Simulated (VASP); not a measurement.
# Ge (Pmmm) in VASP: single point with PBE

Aim: the single point of Ge with PBE.

Program: VASP 6.6.1. These are calculated values, not measurements. Logs are shortened: lines on timing, memory, paths and dates and some standing lists are left out, and cuts for length are marked.

## 1. The cell of the first run

It takes space group Pmmm (No. 47, orthorhombic). Conventional cell: a = 2.729 Å, b = 5.685 Å, c = 6.994 Å, α = 90.00°, β = 90.00°, γ = 90.00°. Within 3.4 Å of Ge (site symmetry m) lie 6 Ge at 2.61 to 3.08 Å. Within 3.5 Å of Ge (site symmetry mmm) lie 6 Ge at 2.68 to 2.73 Å.

The cell was generated, and may not be a known phase.

## 2. Single point, PBE

INCAR reads:

```
PREC = Accurate
ENCUT = 520
EDIFF = 1E-6
ISMEAR = 0
SIGMA = 0.1
LREAL = False
LASPH = True
NELM = 80
ALGO = Normal
ISIF = 2
LWAVE = False
LCHARG = True
GGA = PE
LELF = True
LVHAR = True
NBANDS = 43
```

KPOINTS reads:

```
Automatic mesh
0
Gamma
  14 8 6
```

POSCAR reads:

```
Ge
1.0
    2.7294022089      0.0000000000      0.0000000000
    0.0000000000      5.6845597231      0.0000000000
    0.0000000000      0.0000000000      6.9943971348
Ge
5
Direct
    0.5000000000      0.7706405003      0.3133490932
    0.5000000000      0.2293594997      0.3133490932
    0.5000000000      0.7706405003      0.6866509068
    0.5000000000      0.2293594997      0.6866509068
    0.5000000000      0.5000000000      0.0000000000
```

Potentials or basis: VASP PAW PBE potentials, release 64 (Ge_d).

Command:

```
$ cat potpaw_PBE.64/Ge_d/POTCAR > POTCAR
$ mpirun -np 1 vasp_std > vasp.out
```

OUTCAR:

```text
PREC = Accurate
   ENCUT = 520
   EDIFF = 1E-6
   ISMEAR = 0
   LREAL = False
   LASPH = True
   NELM = 80
   ISIF = 2
   GGA = PE

 ion  position               nearest neighbor table
   1  0.500  0.771  0.313-   2 2.61   3 2.61   5 2.68
   2  0.500  0.229  0.313-   1 2.61   4 2.61   5 2.68
   3  0.500  0.771  0.687-   4 2.61   1 2.61   5 2.68
   4  0.500  0.229  0.687-   3 2.61   2 2.61   5 2.68
   5  0.500  0.500  0.000-   1 2.68   2 2.68   3 2.68   4 2.68

  LATTYP: Found a simple orthorhombic cell.
 ALAT       =     2.7294022089
 B/A-ratio  =     2.0827123626
 C/A-ratio  =     2.5626113704

  Lattice vectors:

 A1 = (   2.7294022089,   0.0000000000,   0.0000000000)
 A2 = (   0.0000000000,   5.6845597231,   0.0000000000)
 A3 = (   0.0000000000,   0.0000000000,   6.9943971348)

Analysis of symmetry for initial positions (statically):
=====================================================================
 Subroutine PRICEL returns:
 Original cell was already a primitive cell.

 Routine SETGRP: Setting up the symmetry group for a
 simple orthorhombic supercell.

 Subroutine GETGRP returns: Found  8 space group operations
 (whereof  8 operations were pure point group operations)
 out of a pool of  8 trial point group operations.

The static configuration has the point symmetry D_2h.

Analysis of symmetry for dynamics (positions and initial velocities):
=====================================================================
 Subroutine PRICEL returns:
 Original cell was already a primitive cell.

 Routine SETGRP: Setting up the symmetry group for a
 simple orthorhombic supercell.

 Subroutine GETGRP returns: Found  8 space group operations
 (whereof  8 operations were pure point group operations)
 out of a pool of  8 trial point group operations.

The dynamic configuration has the point symmetry D_2h.

 Subroutine INISYM returns: Found  8 space group operations
 (whereof  8 operations are pure point group operations),
 and found     1 'primitive' translations

----------------------------------------------------------------------------------------

                                     Primitive cell

  volume of cell :     108.5212

  direct lattice vectors                    reciprocal lattice vectors
     2.729402209  0.000000000  0.000000000     0.366380593  0.000000000  0.000000000
     0.000000000  5.684559723  0.000000000     0.000000000  0.175915119  0.000000000
     0.000000000  0.000000000  6.994397135     0.000000000  0.000000000  0.142971579

  length of vectors
     2.729402209  5.684559723  6.994397135     0.366380593  0.175915119  0.142971579

  position of ions in fractional coordinates (direct lattice)
     0.500000000  0.770640500  0.313349093
     0.500000000  0.229359500  0.313349093
     0.500000000  0.770640500  0.686650907
     0.500000000  0.229359500  0.686650907
     0.500000000  0.500000000  0.000000000

  ion indices of the primitive-cell ions
   primitive index   ion index
                 1           1
                 2           2
                 3           3
                 4           4
                 5           5

----------------------------------------------------------------------------------------

 KPOINTS: Automatic mesh

Automatic generation of k-mesh.
 Grid dimensions read from file:
 generate k-points for:   14    8    6

 Generating k-lattice:

  Cartesian coordinates                     Fractional coordinates (reciprocal lattice)
     0.026170042  0.000000000  0.000000000     0.071428571  0.000000000  0.000000000
     0.000000000  0.021989390  0.000000000     0.000000000  0.125000000  0.000000000
     0.000000000  0.000000000  0.023828596     0.000000000  0.000000000  0.166666667

  Length of vectors
     0.026170042  0.021989390  0.023828596

  Shift w.r.t. Gamma in fractional coordinates (k-lattice)
     0.000000000  0.000000000  0.000000000

 Subroutine IBZKPT returns following result:
 ===========================================

 Found    160 irreducible k-points:

 Following reciprocal coordinates:
            Coordinates               Weight
  0.000000  0.000000  0.000000      1.000000
  0.071429  0.000000  0.000000      2.000000
  0.142857  0.000000  0.000000      2.000000
  0.214286  0.000000  0.000000      2.000000
  0.285714  0.000000  0.000000      2.000000
  0.357143  0.000000  0.000000      2.000000
[... 16 lines left out ...]
  0.428571  0.250000  0.000000      4.000000
  0.500000  0.250000  0.000000      2.000000
 [... further k-points ...]
   k-points           NKPTS =    160   k-points in BZ     NKDIM =    160   number of bands    NBANDS=     43
   number of dos      NEDOS =    301   number of ions     NIONS =      5
   total plane-waves  NPLWV =  45360
   dimension x,y,z NGX =    20 NGY =   42 NGZ =   54
   dimension x,y,z NGXF=    40 NGYF=   84 NGZF=  108
   ions per type =               5
   NGX,Y,Z   is equivalent  to a cutoff of  12.18, 12.28, 12.83 a.u.
   NGXF,Y,Z  is equivalent  to a cutoff of  24.36, 24.57, 25.67 a.u.
 SYSTEM =  unknown system
   PREC   = accura    normal or accurate (medium, high low for compatibility)
   ISTART =      0    job   : 0-new  1-cont  2-samecut
   ICHARG =      2    charge: 1-file 2-atom 10-const
   ISPIN  =      1    spin polarized calculation?
   LNONCOLLINEAR =      F non collinear calculations
   LSORBIT =      F    spin-orbit coupling
   LASPH  =      T    aspherical Exc in radial PAW
   ENCUT  =  520.0 eV  38.22 Ry    6.18 a.u.   5.07 10.57 13.00*2*pi/ulx,y,z
   NELM   =     80;   NELMIN=  2; NELMDL= -5     # of ELM steps
   EDIFF  = 0.1E-05   stopping-criterion for ELM
   LREAL  =      F    real-space projection
   EDIFFG = 0.1E-04   stopping-criterion for IOM
   NSW    =      0    number of steps for IOM
   IBRION =     -1    ionic relax: 0-MD 1-quasi-New 2-CG
   NFREE  =      0    steps in history (QN), initial steepest desc. (CG)
   ISIF   =      2    stress and relaxation
   ISYM   =      2    0-nonsym 1-usesym 2-fastsym
   POTIM  = 0.5000    time-step for ionic-motion
   TEBEG  =    0.0;   TEEND  =   0.0 temperature during run
   PSTRESS=    0.0 pullay stress
   NELECT =      70.0000    total number of electrons
   NUPDOWN=      -1.0000    fix difference up-down
   EMIN   =  10.00;   EMAX   =-10.00  energy-range for DOS
   EFERMI =   0.00;   METHOD = LEGACY
   ISMEAR =     0;   SIGMA  =   0.10  broadening in eV -4-tet -1-fermi 0-gaus
   EFERMI_NEDOS =   21; number of points for ismear=-14 and -15
   IALGO  =     38    algorithm
   IMIX   =      4    mixing-type and parameters
     AMIX     =   0.40;   BMIX     =  1.00
     AMIX_MAG =   1.60;   BMIX_MAG =  1.00
  volume/ion in A,a.u.               =      21.70       146.47
  Fermi-wavevector in a.u.,A,eV,Ry     =   1.414499  2.673015 27.222635  2.000807
  Thomas-Fermi vector in A             =   2.536035
   LORBIT       =      0    0 simple, 1 ext, 2 COOP (PROOUT), +10 PAW based schemes
   GGA     = PE    functional components
   LHFCALC =     F    Hartree Fock is set to
   AEXX    =    0.0000 exact exchange contribution
   IVDW    =     0    specifies the selected vdW correction
   LEPSILON=     F    determine dielectric tensor
   LRPA    =     F    only Hartree local field effects (RPA)
 non-spin polarized calculation
 Gauss-broadening in eV      SIGMA  =   0.10
  energy-cutoff  :      520.00
  volume of cell :      108.52
 maximum number of plane-waves:      2952
   NGX = 11   NGY = 21   NGZ = 27

 number of electron      70.0000016 magnetization

 Free energy of the ion-electron system (eV)
  ---------------------------------------------------
  ext. energy  EPLUGINS =         0.00000000
  ---------------------------------------------------
  free energy    TOTEN  =       -21.14313702 eV

  energy without entropy =      -21.12953866  energy(sigma->0) =      -21.13633784

 E-fermi :   5.0533     XC(G=0): -10.3241

 val. band max:        5.0487777300   @ k =   0.2857   0.3750   0.0000
 cond. band min:       5.0597748917   @ k =   0.2143   0.2500   0.5000
 fundamental gap:      0.0109971617
 Fermi energy:         5.0533223549

 k-point     1 :       0.0000    0.0000    0.0000
  band No.  band energies     occupation
      1     -19.5783      2.00000
      2     -19.5475      2.00000
      3     -19.5454      2.00000
      4     -19.5272      2.00000
      5     -19.5157      2.00000
      6     -19.5138      2.00000
[... 35 lines left out ...]
     42      12.4582      0.00000
     43      13.1068      0.00000

 k-point     2 :       0.0714    0.0000    0.0000
  band No.  band energies     occupation
      1     -19.5712      2.00000
      2     -19.5436      2.00000
      3     -19.5407      2.00000
      4     -19.5197      2.00000
      5     -19.5104      2.00000
      6     -19.5103      2.00000
[... 35 lines left out ...]
     42      12.3935      0.00000
     43      12.5460      0.00000

 k-point     3 :       0.1429    0.0000    0.0000
  band No.  band energies     occupation
      1     -19.5542      2.00000
      2     -19.5382      2.00000
      3     -19.5232      2.00000
      4     -19.5027      2.00000
      5     -19.4997      2.00000
      6     -19.4956      2.00000
[... 35 lines left out ...]
     42      11.2129      0.00000
     43      11.3669      0.00000

 k-point     4 :       0.2143    0.0000    0.0000
  band No.  band energies     occupation
      1     -19.5426      2.00000
      2     -19.5247      2.00000
      3     -19.5017      2.00000
      4     -19.4957      2.00000
      5     -19.4750      2.00000
      6     -19.4724      2.00000
[... 863 lines left out ...]
     42      10.3948      0.00000
     43      10.8953      0.00000

 k-point    23 :       0.4286    0.2500    0.0000
  band No.  band energies     occupation
      1     -19.5186      2.00000
      2     -19.4911      2.00000
      3     -19.4877      2.00000
      4     -19.4739      2.00000
      5     -19.4695      2.00000
      6     -19.4622      2.00000
[... 35 lines left out ...]
     42      10.1677      0.00000
     43      10.6186      0.00000

 k-point    24 :       0.5000    0.2500    0.0000
  band No.  band energies     occupation
      1     -19.5180      2.00000
      2     -19.4904      2.00000
      3     -19.4864      2.00000
      4     -19.4780      2.00000
      5     -19.4735      2.00000
      6     -19.4661      2.00000
[... 35 lines left out ...]
     42       9.8259      0.00000
     43      10.7610      0.00000

 [... further k-points ...]
[... 5 lines left out ...]
  --------------------------------------------------------------------------------------
  -------------------------------------------------------------------------------------
  Total        0.0193789      0.0063918      0.0121654     -0.0000000      0.0000000      0.0000000
  in kB        0.2861051      0.0943665      0.1796065     -0.0000000      0.0000000      0.0000000
  external PRESSURE =       0.1866927 kB  Pullay stress =       0.0000000 kB

 VOLUME and BASIS-vectors are now :
 -----------------------------------------------------------------------------
  energy-cutoff  :      520.00
  volume of cell :      108.52
      direct lattice vectors                 reciprocal lattice vectors
     2.729402209  0.000000000  0.000000000     0.366380593  0.000000000  0.000000000
     0.000000000  5.684559723  0.000000000     0.000000000  0.175915119  0.000000000
     0.000000000  0.000000000  6.994397135     0.000000000  0.000000000  0.142971579

 POSITION                                       TOTAL-FORCE (eV/Angst)
 -----------------------------------------------------------------------------------
      1.36470      4.38075      2.19169         0.000000      0.001458     -0.000187
      1.36470      1.30381      2.19169        -0.000000     -0.001458     -0.000187
      1.36470      4.38075      4.80271         0.000000      0.001458      0.000187
      1.36470      1.30381      4.80271         0.000000     -0.001458      0.000187
      1.36470      2.84228      0.00000         0.000000     -0.000000      0.000000
 -----------------------------------------------------------------------------------
    total drift:                               -0.000000      0.000000      0.000000

  FREE ENERGIE OF THE ION-ELECTRON SYSTEM (eV)
  ---------------------------------------------------
  free  energy   TOTEN  =       -21.1431370196 eV

  energy  without entropy=      -21.1295386598  energy(sigma->0) =      -21.13633784
```

Run time: 18 min. Hardware: 1 thread of Intel Xeon 8259CL, shared host; peak memory 0.57 GiB.

What came out:

```
Free energy            : -21.1431 eV
Pressure               : 0.0 GPa
Band gap on the k mesh : zero (bands 35 and 36 overlap by 3.07 eV)
```
